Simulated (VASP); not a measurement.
# WS2 (R3m) in VASP: further runs, part 2 of 2

VASP 6.6.1.

## (3) Single point, PBE (equal strain along all axes, cell held: -3.0 %, then relaxed in part)

Contents of INCAR:

```
SYSTEM = WS2
  ALGO = Normal
  EDIFF = 1E-6
  ENCUT = 520
  GGA = PE
  ISIF = 2
  ISMEAR = 0
  LASPH = .True.
  LCHARG = .True.
  LELF = .True.
  LREAL = .False.
  LVHAR = .True.
  LWAVE = .False.
  NBANDS = 49
  NELM = 80
  PREC = Accurate
  SIGMA = 0.02
```

Contents of KPOINTS:

```
k-points
0
Gamma
  12 12 2
  0 0 0
```

Contents of POSCAR:

```
WS2
1.0
    3.0921149708      0.0000000000      0.0000000000
   -1.5460574854      2.6778501161      0.0000000000
    0.0000000000      0.0000000000     21.7506374188
W S
3 6
Direct
    0.6666666667      0.3333333333      0.3326561746
    0.3333333333      0.6666666667      0.6659895079
    0.0000000000      0.0000000000      0.9993228412
    0.3333333333      0.6666666667      0.2588340166
    0.6666666667      0.3333333333      0.0731431422
    0.0000000000      0.0000000000      0.5921673499
    0.3333333333      0.6666666667      0.4064764755
    0.6666666667      0.3333333333      0.9255006832
    0.0000000000      0.0000000000      0.7398098089
```

Potentials or basis: VASP PAW PBE potentials, release 64 (W_sv, S).

On the command line:

```
> cat potpaw_PBE.64/W_sv/POTCAR potpaw_PBE.64/S/POTCAR > POTCAR
> mpirun -np 1 vasp_std > vasp.out
```

OUTCAR:

```text
SYSTEM = WS2
   EDIFF = 1E-6
   ENCUT = 520
   GGA = PE
   ISIF = 2
   ISMEAR = 0
   LASPH = .True.
   LREAL = .False.
   NELM = 80
   PREC = Accurate

 ion  position               nearest neighbor table
   1  0.667  0.333  0.333-   7 2.40   7 2.40   7 2.40   4 2.40   4 2.40   4 2.40
   2  0.333  0.667  0.666-   9 2.40   9 2.40   9 2.40   6 2.40   6 2.40   6 2.40
   3  0.000  0.000  0.999-   5 2.40   5 2.40   5 2.40   8 2.40   8 2.40   8 2.40
   4  0.333  0.667  0.259-   1 2.40   1 2.40   1 2.40
   5  0.667  0.333  0.073-   3 2.40   3 2.40   3 2.40
   6  0.000  0.000  0.592-   2 2.40   2 2.40   2 2.40
   7  0.333  0.667  0.406-   1 2.40   1 2.40   1 2.40
   8  0.667  0.333  0.926-   3 2.40   3 2.40   3 2.40
   9  0.000  0.000  0.740-   2 2.40   2 2.40   2 2.40

  LATTYP: Found a hexagonal cell.
 ALAT       =     3.0921149708
 C/A-ratio  =     7.0342266132

  Lattice vectors:

 A1 = (   3.0921149708,   0.0000000000,   0.0000000000)
 A2 = (  -1.5460574854,   2.6778501161,   0.0000000000)
 A3 = (   0.0000000000,   0.0000000000,  21.7506374188)

Analysis of symmetry for initial positions (statically):
=====================================================================
 Subroutine PRICEL returns following result:

  LATTYP: Found a trigonal (rhomboedric) cell.
 ALAT       =     7.4667689948
 COS(alpha) =     0.9142536109

  Lattice vectors:

 A1 = (   1.5460574852,  -0.8926167053,  -7.2502124722)
 A2 = (  -1.5460574851,  -0.8926167055,  -7.2502124744)
 A3 = (  -0.0000000002,   1.7852334108,  -7.2502124722)

   3 primitive cells build up your supercell.

 Routine SETGRP: Setting up the symmetry group for a
 hexagonal supercell.

 Subroutine GETGRP returns: Found  6 space group operations
 (whereof  6 operations were pure point group operations)
 out of a pool of 24 trial point group operations.

The static configuration has the point symmetry C_3v.

Analysis of symmetry for dynamics (positions and initial velocities):
=====================================================================
 Subroutine PRICEL returns following result:

  LATTYP: Found a trigonal (rhomboedric) cell.
 ALAT       =     7.4667689948
 COS(alpha) =     0.9142536109

  Lattice vectors:

 A1 = (   1.5460574852,  -0.8926167053,  -7.2502124722)
 A2 = (  -1.5460574851,  -0.8926167055,  -7.2502124744)
 A3 = (  -0.0000000002,   1.7852334108,  -7.2502124722)

   3 primitive cells build up your supercell.

 Routine SETGRP: Setting up the symmetry group for a
 hexagonal supercell.

 Subroutine GETGRP returns: Found  6 space group operations
 (whereof  6 operations were pure point group operations)
 out of a pool of 24 trial point group operations.

The dynamic configuration has the point symmetry C_3v.

 Subroutine INISYM returns: Found  6 space group operations
 (whereof  6 operations are pure point group operations),
 and found     3 'primitive' translations

----------------------------------------------------------------------------------------

                                     Primitive cell
[... 44 lines left out ...]
 ===========================================

 Found     38 irreducible k-points:

 Following reciprocal coordinates:
            Coordinates               Weight
  0.000000  0.000000  0.000000      1.000000
  0.083333  0.000000  0.000000      6.000000
  0.166667  0.000000  0.000000      6.000000
  0.250000  0.000000  0.000000      6.000000
  0.333333  0.000000  0.000000      6.000000
  0.416667  0.000000  0.000000      6.000000
[... 16 lines left out ...]
  0.250000  0.000000  0.500000      6.000000
  0.333333  0.000000  0.500000      6.000000
 [... further k-points ...]
   k-points           NKPTS =     38   k-points in BZ     NKDIM =     38   number of bands    NBANDS=     49
   number of dos      NEDOS =    301   number of ions     NIONS =      9
   total plane-waves  NPLWV =  93312
   dimension x,y,z NGX =    24 NGY =   24 NGZ =  162
   dimension x,y,z NGXF=    48 NGYF=   48 NGZF=  324
   ions per type =               3   6
   NGX,Y,Z   is equivalent  to a cutoff of  12.90, 12.90, 12.38 a.u.
   NGXF,Y,Z  is equivalent  to a cutoff of  25.81, 25.81, 24.76 a.u.
 SYSTEM =  WS2
   PREC   = accura    normal or accurate (medium, high low for compatibility)
   ISTART =      0    job   : 0-new  1-cont  2-samecut
   ICHARG =      2    charge: 1-file 2-atom 10-const
   ISPIN  =      1    spin polarized calculation?
   LNONCOLLINEAR =      F non collinear calculations
   LSORBIT =      F    spin-orbit coupling
   LASPH  =      T    aspherical Exc in radial PAW
   ENCUT  =  520.0 eV  38.22 Ry    6.18 a.u.   5.75  5.75 40.44*2*pi/ulx,y,z
   NELM   =     80;   NELMIN=  2; NELMDL= -5     # of ELM steps
   EDIFF  = 0.1E-05   stopping-criterion for ELM
   LREAL  =      F    real-space projection
   EDIFFG = 0.1E-04   stopping-criterion for IOM
   NSW    =      0    number of steps for IOM
   IBRION =     -1    ionic relax: 0-MD 1-quasi-New 2-CG
   NFREE  =      0    steps in history (QN), initial steepest desc. (CG)
   ISIF   =      2    stress and relaxation
   ISYM   =      2    0-nonsym 1-usesym 2-fastsym
   POTIM  = 0.5000    time-step for ionic-motion
   TEBEG  =    0.0;   TEEND  =   0.0 temperature during run
   PSTRESS=    0.0 pullay stress
   NELECT =      78.0000    total number of electrons
   NUPDOWN=      -1.0000    fix difference up-down
   EMIN   =  10.00;   EMAX   =-10.00  energy-range for DOS
   EFERMI =   0.00;   METHOD = LEGACY
   ISMEAR =     0;   SIGMA  =   0.02  broadening in eV -4-tet -1-fermi 0-gaus
   EFERMI_NEDOS =   21; number of points for ismear=-14 and -15
   IALGO  =     38    algorithm
   IMIX   =      4    mixing-type and parameters
     AMIX     =   0.40;   BMIX     =  1.00
     AMIX_MAG =   1.60;   BMIX_MAG =  1.00
  volume/ion in A,a.u.               =      20.01       135.04
  Fermi-wavevector in a.u.,A,eV,Ry     =   1.238611  2.340636 20.873489  1.534158
  Thomas-Fermi vector in A             =   2.373129
   LORBIT       =      0    0 simple, 1 ext, 2 COOP (PROOUT), +10 PAW based schemes
   GGA     = PE    functional components
   LHFCALC =     F    Hartree Fock is set to
   AEXX    =    0.0000 exact exchange contribution
   IVDW    =     0    specifies the selected vdW correction
   LEPSILON=     F    determine dielectric tensor
   LRPA    =     F    only Hartree local field effects (RPA)
 non-spin polarized calculation
 Gauss-broadening in eV      SIGMA  =   0.02
  energy-cutoff  :      520.00
  volume of cell :      180.10
 maximum number of plane-waves:      4880
 NGX is ok and might be reduce to    24

 number of electron      78.0000000 magnetization

 Free energy of the ion-electron system (eV)
  ---------------------------------------------------
  ext. energy  EPLUGINS =         0.00000000
  ---------------------------------------------------
  free energy    TOTEN  =       -70.76228067 eV

  energy without entropy =      -70.76228067  energy(sigma->0) =      -70.76228067

 E-fermi :   5.5336     XC(G=0):  -9.9896

 val. band max:        5.4379120481   @ k =   0.3333   0.3333   0.5000
 cond. band min:       7.0829651461   @ k =   0.1667   0.1667   0.0000
 fundamental gap:      1.6450530980
 Fermi energy:         5.5335746468

 k-point     1 :       0.0000    0.0000    0.0000
  band No.  band energies     occupation
      1     -68.5019      2.00000
      2     -68.5019      2.00000
      3     -68.5019      2.00000
      4     -32.8042      2.00000
      5     -32.8042      2.00000
      6     -32.8042      2.00000
[... 1237 lines left out ...]
     48       9.3074      0.00000
     49      10.0543      0.00000

 [... further k-points ...]
[... 5 lines left out ...]
  --------------------------------------------------------------------------------------
  -------------------------------------------------------------------------------------
  Total        9.3148552      9.3148552      0.1538280      0.0000000      0.0000000      0.0000000
  in kB       82.8653187     82.8653187      1.3684601      0.0000000      0.0000000      0.0000000
  external PRESSURE =      55.6996991 kB  Pullay stress =       0.0000000 kB

 VOLUME and BASIS-vectors are now :
 -----------------------------------------------------------------------------
  energy-cutoff  :      520.00
  volume of cell :      180.10
      direct lattice vectors                 reciprocal lattice vectors
     3.092114971  0.000000000  0.000000000     0.323403240  0.186716948  0.000000000
    -1.546057485  2.677850116  0.000000000     0.000000000  0.373433895  0.000000000
     0.000000000  0.000000000 21.750637419     0.000000000  0.000000000  0.045975664

 POSITION                                       TOTAL-FORCE (eV/Angst)
 -----------------------------------------------------------------------------------
      1.54606      0.89262      7.23548        -0.000000     -0.000000     -0.000014
     -0.00000      1.78523     14.48570         0.000000      0.000000     -0.000014
      0.00000      0.00000     21.73591        -0.000000     -0.000000     -0.000014
     -0.00000      1.78523      5.62980         0.000000      0.000000     -0.006912
      1.54606      0.89262      1.59091         0.000000     -0.000000      0.006926
      0.00000      0.00000     12.88002        -0.000000     -0.000000     -0.006912
     -0.00000      1.78523      8.84112        -0.000000     -0.000000      0.006926
      1.54606      0.89262     20.13023         0.000000      0.000000     -0.006912
      0.00000      0.00000     16.09133         0.000000     -0.000000      0.006926
 -----------------------------------------------------------------------------------
    total drift:                                0.000000      0.000000     -0.000175

  FREE ENERGIE OF THE ION-ELECTRON SYSTEM (eV)
  ---------------------------------------------------
  free  energy   TOTEN  =       -70.7622806664 eV

  energy  without entropy=      -70.7622806664  energy(sigma->0) =      -70.76228067
```

It took 5.5 min on 1 thread of Intel Xeon Platinum 8488C (Sapphire Rapids), shared host; peak memory 0.43 GiB.

What came out:

| Quantity | Value |
| --- | --- |
| Free energy | -70.7623 eV |
| Pressure | 5.6 GPa |
| Largest force | 0.007 eV/Å |
| Band gap on the k mesh | 1.65 eV |

Forces on the atoms (eV/Å):
```
W    0.000  0.000  0.000
W    0.000  0.000  0.000
W    0.000  0.000  0.000
S    0.000  0.000 -0.007
S    0.000  0.000  0.007
S    0.000  0.000 -0.007
S    0.000  0.000  0.007
S    0.000  0.000 -0.007
S    0.000  0.000  0.007
```

Caveat: the cell differs from its parent crystal (equal strain along all axes, cell held: -3.0 %, then relaxed in part); the stress differs along the axes, from 0 to 8 GPa; spin-orbit coupling is left out, which moves the levels of the heavy elements; this functional lacks dispersion, which binds layers or chains, so the pressure and a relaxed spacing across them are unreliable.

## (4) Single point, PBE

Contents of INCAR:

```
  PREC = Accurate
  ENCUT = 520
  EDIFF = 1E-6
  ISMEAR = 0
  SIGMA = 0.02
  LREAL = False
  LASPH = True
  NELM = 80
  ALGO = Normal
  ISIF = 2
  LWAVE = False
  LCHARG = False
  GGA = PE
  NBANDS = 49
```

Contents of KPOINTS:

```
regular mesh
0
Gamma
  12 12 2
```

POSCAR is that of step 3.

On the command line:

```
> cat potpaw_PBE.64/W_sv/POTCAR potpaw_PBE.64/S/POTCAR > POTCAR
> mpirun -np 1 vasp_std > vasp.out
```

Wall time 5.4 min (1 thread of Intel Xeon Platinum 8488C (Sapphire Rapids), shared host); peak memory 0.44 GiB.

The run converged. Its results:

| Quantity | Value |
| --- | --- |
| Free energy | -70.7623 eV |
| Pressure | 5.6 GPa |
| Largest force | 0.007 eV/Å |
| Band gap on the k mesh | 1.65 eV |

Forces in eV/Å, atoms in the order of the input:
```
W    0.000  0.000  0.000
W    0.000  0.000  0.000
W    0.000  0.000  0.000
S    0.000  0.000 -0.007
S    0.000  0.000  0.007
S    0.000  0.000 -0.007
S    0.000  0.000  0.007
S    0.000  0.000 -0.007
S    0.000  0.000  0.007
```

Stress tensor (GPa, compression positive):
```
8.29 0.00 0.00
0.00 8.29 0.00
0.00 0.00 0.14
```

Levels at points of the mesh, in eV from the valence-band top:
```
           k point  band 36  band 37  band 38  band 39  band 40  band 41  band 42  band 43
(0.00, 0.00, 0.00)    -1.35    -0.73    -0.27    -0.27     3.10     3.10     3.10     3.10
(0.50, 0.00, 0.00)    -1.03    -1.02    -1.02    -1.01     3.28     3.29     3.29     3.43
(0.00, 0.00, 0.50)    -1.35    -0.54    -0.54    -0.16     3.10     3.10     3.10     3.10
(0.50, 0.00, 0.50)    -1.03    -1.03    -1.03    -1.01     3.28     3.28     3.29     3.40
```

Caveat: the stress differs along the axes, from 0 to 8 GPa; spin-orbit coupling is left out, which moves the levels of the heavy elements; this functional lacks dispersion, which binds layers or chains, so the pressure and a relaxed spacing across them are unreliable. A k mesh can miss the band edges.
